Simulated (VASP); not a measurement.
# Rb4BaSe3 (P6/mmm) in VASP: relaxation of cell and atoms with PBE

Aim: the relaxation of cell and atoms of Rb4BaSe3 with PBE.

All numbers are computed with VASP 6.6.1; they aren't measurements. Logs are shortened: lines on timing, memory, paths and dates and some standing lists are left out, and cuts for length are marked.

## 1. The cell of the first run

Symmetry: P6/mmm, No. 191, hexagonal system. The conventional cell has a = 6.073 Å, b = 6.073 Å, c = 10.921 Å, α = 90.00°, β = 90.00°, γ = 120.00°. Rb (site symmetry 3m) has 1 Se at 2.95 Å and 3 Rb at 3.51 Å within 3.9 Å. Within 5.7 Å of Ba (site symmetry 6/mmm) lie 12 Rb at 4.31 Å and 2 Se at 5.46 Å. Se (site symmetry -6m2) has 2 Rb at 2.95 Å and 6 Se at 3.51 Å within 3.9 Å. Within 4.6 Å of Se (site symmetry 6/mmm) lie 6 Se at 3.51 Å and 12 Rb at 4.58 Å.

The cell was generated, and may not be a known phase.

## 2. Relaxation of cell and atoms, PBE

Input file INCAR:

```
ALGO     = Normal         # electronic algorithm
EDIFF    = 1E-7           # SCF threshold, eV
EDIFFG   = -0.08          # ionic threshold
ENCUT    = 500            # plane-wave cutoff, eV
GGA      = PE             # functional
GGA_COMPAT= F            
IBRION   = 2              # ionic algorithm
ISIF     = 3              # what is computed and relaxed
ISMEAR   = 0              # smearing method
LASPH    = T              # aspherical terms in the spheres
LCHARG   = F              # write CHGCAR
LREAL    = F              # projectors in reciprocal space
LWAVE    = F              # write WAVECAR
NELM     = 120            # most SCF steps
NELMIN   = 4            
NSW      = 36             # ionic steps
PREC     = Accurate       # precision mode
SIGMA    = 0.15           # smearing width, eV
```

Input file KPOINTS:

```
k-points
0
Gamma
  2 2 1
```

Input file POSCAR:

```
Rb4BaSe3
1.0
    6.0728721400      0.0000000000      0.0000000000
   -3.0364360700      5.2592615400      0.0000000000
    0.0000000000      0.0000000000     10.9205634600
Rb Ba Se
4 1 3
Direct
    0.3333333300      0.6666666700      0.7297434300
    0.6666666700      0.3333333300      0.7297434300
    0.6666666700      0.3333333300      0.2702565700
    0.3333333300      0.6666666700      0.2702565700
    0.0000000000      0.0000000000      0.5000000000
    0.3333333300      0.6666666700      0.0000000000
    0.6666666700      0.3333333300      0.0000000000
    0.0000000000      0.0000000000      0.0000000000
```

Potentials or basis: VASP PAW PBE potentials, release 64 (Rb_sv, Ba_sv, Se).

Command:

```bash
> cat potpaw_PBE.64/Rb_sv/POTCAR potpaw_PBE.64/Ba_sv/POTCAR potpaw_PBE.64/Se/POTCAR > POTCAR
> mpirun -np 1 vasp_std > vasp.out
```

OUTCAR:

```text
EDIFF = 1E-7
   EDIFFG = -0.08
   ENCUT = 500
   GGA = PE
   IBRION = 2
   ISIF = 3
   ISMEAR = 0
   LASPH = T
   LREAL = F
   NELM = 120
   NELMIN = 4
   NSW = 36
   PREC = Accurate

 ion  position               nearest neighbor table
   1  0.333  0.667  0.730-   6 2.95   2 3.51   2 3.51   2 3.51   5 4.31   5 4.31   5 4.31   4 5.02

   2  0.667  0.333  0.730-   7 2.95   1 3.51   1 3.51   1 3.51   5 4.31   5 4.31   5 4.31   3 5.02

   3  0.667  0.333  0.270-   7 2.95   4 3.51   4 3.51   4 3.51   5 4.31   5 4.31   5 4.31   2 5.02

   4  0.333  0.667  0.270-   6 2.95   3 3.51   3 3.51   3 3.51   5 4.31   5 4.31   5 4.31   1 5.02

   5  0.000  0.000  0.500-   1 4.31   2 4.31   3 4.31   4 4.31   1 4.31   4 4.31   2 4.31   3 4.31
                             2 4.31   3 4.31   1 4.31   4 4.31
   6  0.333  0.667  0.000-   1 2.95   4 2.95
   7  0.667  0.333  0.000-   2 2.95   3 2.95
   8  0.000  0.000  0.000-

  LATTYP: Found a hexagonal cell.
 ALAT       =     6.0728721400
 C/A-ratio  =     1.7982534801

  Lattice vectors:

 A1 = (   6.0728721400,   0.0000000000,   0.0000000000)
 A2 = (  -3.0364360700,   5.2592615400,   0.0000000000)
 A3 = (   0.0000000000,   0.0000000000,  10.9205634600)

Analysis of symmetry for initial positions (statically):
=====================================================================
 Subroutine PRICEL returns:
 Original cell was already a primitive cell.

 Routine SETGRP: Setting up the symmetry group for a
 hexagonal supercell.

 Subroutine GETGRP returns: Found 24 space group operations
 (whereof 24 operations were pure point group operations)
 out of a pool of 24 trial point group operations.

The static configuration has the point symmetry D_6h.

Analysis of symmetry for dynamics (positions and initial velocities):
=====================================================================
 Subroutine PRICEL returns:
 Original cell was already a primitive cell.

 Routine SETGRP: Setting up the symmetry group for a
 hexagonal supercell.

 Subroutine GETGRP returns: Found 24 space group operations
 (whereof 24 operations were pure point group operations)
 out of a pool of 24 trial point group operations.

The dynamic configuration has the point symmetry D_6h.

 Subroutine INISYM returns: Found 24 space group operations
 (whereof 24 operations are pure point group operations),
 and found     1 'primitive' translations

----------------------------------------------------------------------------------------

                                     Primitive cell

  volume of cell :     348.7899

  direct lattice vectors                    reciprocal lattice vectors
     6.072872140  0.000000000  0.000000000     0.164666730  0.095070381  0.000000000
    -3.036436070  5.259261540  0.000000000     0.000000000  0.190140763  0.000000000
     0.000000000  0.000000000 10.920563460     0.000000000  0.000000000  0.091570367

  length of vectors
     6.072872140  6.072872134 10.920563460     0.190140762  0.190140763  0.091570367

  position of ions in fractional coordinates (direct lattice)
     0.333333330  0.666666670  0.729743430
     0.666666670  0.333333330  0.729743430
     0.666666670  0.333333330  0.270256570
     0.333333330  0.666666670  0.270256570
     0.000000000  0.000000000  0.500000000
     0.333333330  0.666666670  0.000000000
     0.666666670  0.333333330  0.000000000
     0.000000000  0.000000000  0.000000000

  ion indices of the primitive-cell ions
   primitive index   ion index
                 1           1
                 2           2
                 3           3
                 4           4
                 5           5
                 6           6
                 7           7
                 8           8

----------------------------------------------------------------------------------------

 KPOINTS: k-points

Automatic generation of k-mesh.
 Grid dimensions read from file:
 generate k-points for:    2    2    1

 Generating k-lattice:

  Cartesian coordinates                     Fractional coordinates (reciprocal lattice)
     0.082333365  0.047535191  0.000000000     0.500000000  0.000000000  0.000000000
     0.000000000  0.095070381  0.000000000     0.000000000  0.500000000  0.000000000
     0.000000000  0.000000000  0.091570367     0.000000000  0.000000000  1.000000000

  Length of vectors
     0.095070381  0.095070381  0.091570367

  Shift w.r.t. Gamma in fractional coordinates (k-lattice)
     0.000000000  0.000000000  0.000000000

 Subroutine IBZKPT returns following result:
 ===========================================

 Found      2 irreducible k-points:

 Following reciprocal coordinates:
            Coordinates               Weight
  0.000000  0.000000  0.000000      1.000000
  0.500000  0.000000  0.000000      3.000000
   k-points           NKPTS =      2   k-points in BZ     NKDIM =      2   number of bands    NBANDS=     38
   number of dos      NEDOS =    301   number of ions     NIONS =      8
   total plane-waves  NPLWV = 184320
   dimension x,y,z NGX =    48 NGY =   48 NGZ =   80
   dimension x,y,z NGXF=    96 NGYF=   96 NGZF=  160
   ions per type =               4   1   3
   NGX,Y,Z   is equivalent  to a cutoff of  13.14, 13.14, 12.18 a.u.
   NGXF,Y,Z  is equivalent  to a cutoff of  26.28, 26.28, 24.36 a.u.
 SYSTEM =  unknown system
   PREC   = accura    normal or accurate (medium, high low for compatibility)
   ISTART =      0    job   : 0-new  1-cont  2-samecut
   ICHARG =      2    charge: 1-file 2-atom 10-const
   ISPIN  =      1    spin polarized calculation?
   LNONCOLLINEAR =      F non collinear calculations
   LSORBIT =      F    spin-orbit coupling
   LASPH  =      T    aspherical Exc in radial PAW
   ENCUT  =  500.0 eV  36.75 Ry    6.06 a.u.  11.07 11.07 19.91*2*pi/ulx,y,z
   NELM   =    120;   NELMIN=  4; NELMDL= -5     # of ELM steps
   EDIFF  = 0.1E-06   stopping-criterion for ELM
   LREAL  =      F    real-space projection
   EDIFFG = -.8E-01   stopping-criterion for IOM
   NSW    =     36    number of steps for IOM
   IBRION =      2    ionic relax: 0-MD 1-quasi-New 2-CG
   NFREE  =      1    steps in history (QN), initial steepest desc. (CG)
   ISIF   =      3    stress and relaxation
   ISYM   =      2    0-nonsym 1-usesym 2-fastsym
   POTIM  = 0.5000    time-step for ionic-motion
   TEBEG  =    0.0;   TEEND  =   0.0 temperature during run
   PSTRESS=    0.0 pullay stress
   NELECT =      64.0000    total number of electrons
   NUPDOWN=      -1.0000    fix difference up-down
   EMIN   =  10.00;   EMAX   =-10.00  energy-range for DOS
   EFERMI =   0.00;   METHOD = LEGACY
   ISMEAR =     0;   SIGMA  =   0.15  broadening in eV -4-tet -1-fermi 0-gaus
   EFERMI_NEDOS =   21; number of points for ismear=-14 and -15
   IALGO  =     38    algorithm
   IMIX   =      4    mixing-type and parameters
     AMIX     =   0.40;   BMIX     =  1.00
     AMIX_MAG =   1.60;   BMIX_MAG =  1.00
  volume/ion in A,a.u.               =      43.60       294.22
  Fermi-wavevector in a.u.,A,eV,Ry     =   0.930280  1.757974 11.774756  0.865420
  Thomas-Fermi vector in A             =   2.056651
   LORBIT       =      0    0 simple, 1 ext, 2 COOP (PROOUT), +10 PAW based schemes
   GGA     = PE    functional components
   LHFCALC =     F    Hartree Fock is set to
   AEXX    =    0.0000 exact exchange contribution
   IVDW    =     0    specifies the selected vdW correction
   LEPSILON=     F    determine dielectric tensor
   LRPA    =     F    only Hartree local field effects (RPA)
 conjugate gradient relaxation of ions
 non-spin polarized calculation
 Gauss-broadening in eV      SIGMA  =   0.15
  energy-cutoff  :      500.00
  volume of cell :      348.79
 maximum number of plane-waves:      8871
 NGX is ok and might be reduce to    48

--------------------------------------- Ionic step        1  -------------------------------------------

 number of electron      64.0000002 magnetization

 Free energy of the ion-electron system (eV)
  ---------------------------------------------------
  ext. energy  EPLUGINS =         0.00000000
  ---------------------------------------------------
  free energy    TOTEN  =       -13.57405730 eV

  energy without entropy =      -13.31454014  energy(sigma->0) =      -13.44429872

------------------------ aborting loop because EDIFF is reached ----------------------------------------

  FORCE on cell =-STRESS in cart. coord.  units (eV):
  Direction    XX          YY          ZZ          XY          YZ          ZX
  --------------------------------------------------------------------------------------
  -------------------------------------------------------------------------------------
  Total        3.6732613      3.6732613      9.4692007      0.0000000      0.0000000      0.0000000
  in kB       16.8732390     16.8732390     43.4970649      0.0000000      0.0000000      0.0000000
  external PRESSURE =      25.7478476 kB  Pullay stress =       0.0000000 kB
[... 279 lines left out ...]
  energy  without entropy=      -13.9883919521  energy(sigma->0) =      -14.09284770

--------------------------------------- Ionic step        8  -------------------------------------------

 number of electron      63.9999997 magnetization

 Free energy of the ion-electron system (eV)
  ---------------------------------------------------
  ext. energy  EPLUGINS =         0.00000000
  ---------------------------------------------------
  free energy    TOTEN  =       -14.20360574 eV

  energy without entropy =      -13.99409940  energy(sigma->0) =      -14.09885257

 E-fermi :   0.4308     XC(G=0):  -6.6655

 val. band max:        0.4251446656   @ k =   0.5000   0.0000   0.0000
 cond. band min:       0.4503150929   @ k =   0.5000   0.0000   0.0000
 fundamental gap:      0.0251704274
 Fermi energy:         0.4308204776

 k-point     1 :       0.0000    0.0000    0.0000
  band No.  band energies     occupation
      1     -29.9828      2.00000
      2     -27.8379      2.00000
      3     -27.8376      2.00000
      4     -27.7693      2.00000
      5     -27.7690      2.00000
      6     -15.1549      2.00000
[... 30 lines left out ...]
     37       1.0946      0.00000
     38       1.1540      0.00000

 k-point     2 :       0.5000    0.0000    0.0000
  band No.  band energies     occupation
      1     -29.9827      2.00000
      2     -27.8152      2.00000
      3     -27.8149      2.00000
      4     -27.7923      2.00000
      5     -27.7920      2.00000
      6     -15.1550      2.00000
[... 65 lines left out ...]
  FREE ENERGIE OF THE ION-ELECTRON SYSTEM (eV)
  ---------------------------------------------------
  free  energy   TOTEN  =       -14.2036057388 eV

  energy  without entropy=      -13.9940994022  energy(sigma->0) =      -14.09885257

 reached required accuracy - stopping structural energy minimisation
```

Wall time 8.4 min (1 thread of Intel Xeon 8481C, shared host); peak memory 0.49 GiB.

What came out:

| Quantity | Value |
| --- | --- |
| Free energy | -14.2036 eV |
| Relaxed volume | 55.80 Å³/atom |
| Relaxed cell | a = 6.609 Å, b = 6.609 Å, c = 11.801 Å, α = 90.00°, β = 90.00°, γ = 120.00° |
| Space group after relaxing (to 0.1 Å) | P6/mmm (No. 191) |
| Energy gained by relaxing | 78.7 meV/atom |
| Ionic steps | 8 |
| Pressure after relaxing | 0.0 GPa |
| Largest force after relaxing | 0.074 eV/Å |
| Band gap on the k mesh | zero (bands 32 and 33 overlap by 0.25 eV) |

Forces on the atoms (eV/Å):
```
Rb   0.000  0.000  0.074
Rb   0.000  0.000  0.074
Rb   0.000  0.000 -0.074
Rb   0.000  0.000 -0.074
Ba   0.000  0.000  0.000
Se   0.000  0.000  0.000
Se   0.000  0.000  0.000
Se   0.000  0.000  0.000
```

Stress tensor (GPa, compression positive):
```
-0.11  0.00  0.00
 0.00 -0.11  0.00
 0.00  0.00  0.15
```

The path:
| step | energy change (eV) | largest force (eV/Å) | pressure (GPa) | volume (Å³) |
| --- | --- | --- | --- | --- |
| 1 | 0.0000 | 0.1222 | 2.57 | 348.79 |
| 2 | -0.4100 | 0.3222 | 0.78 | 385.22 |
| 3 | -0.4416 | 0.4505 | 0.16 | 405.06 |
| 4 | -0.4427 | 0.4342 | 0.25 | 401.92 |
| 5 | -0.5077 | 0.3739 | 0.14 | 411.32 |
| 6 | -0.6159 | 0.1739 | -0.06 | 440.16 |
| 7 | -0.6232 | 0.0998 | -0.09 | 449.87 |
| 8 | -0.6295 | 0.0744 | -0.02 | 446.40 |

Final structure:
```yaml
crystal:
  lattice:
    - [6.60918, 0.00000, 0.00000]
    - [-3.30459, 5.72372, 0.00000]
    - [0.00000, 0.00000, 11.80057]
  atoms:
    - { symbol: Rb, position: [0.33333, 0.66667, 0.73922] }
    - { symbol: Rb, position: [0.66667, 0.33333, 0.73922] }
    - { symbol: Rb, position: [0.66667, 0.33333, 0.26078] }
    - { symbol: Rb, position: [0.33333, 0.66667, 0.26078] }
    - { symbol: Ba, position: [0.00000, 0.00000, 0.50000] }
    - { symbol: Se, position: [0.33333, 0.66667, 0.00000] }
    - { symbol: Se, position: [0.66667, 0.33333, 0.00000] }
    - { symbol: Se, position: [0.00000, 0.00000, 0.00000] }
```

Levels at points of the mesh, in eV from the Fermi level:
```tsv
k point	band 29	band 30	band 31	band 32	band 33	band 34
(0.00, 0.00, 0.00)	-1.56	-0.92	-0.72	0.27	0.28	0.52
(0.50, 0.00, 0.00)	-0.92	-0.84	-0.23	-0.01	0.02	0.04
```

Caveat: the k points lie up to 0.55 Å⁻¹ apart in the final cell; the volume moved by over 15 % at a fixed basis, so the end points are rough; semilocal functionals underestimate gaps, and a narrow one can read as zero; spin-orbit coupling is left out, which moves the levels of the heavy elements; the relaxation stopped at a loose force limit of 0.08 eV/Å, so its end isn't a converged minimum.

The gap in the log of VASP goes by the Fermi energy; the results here count the filled bands.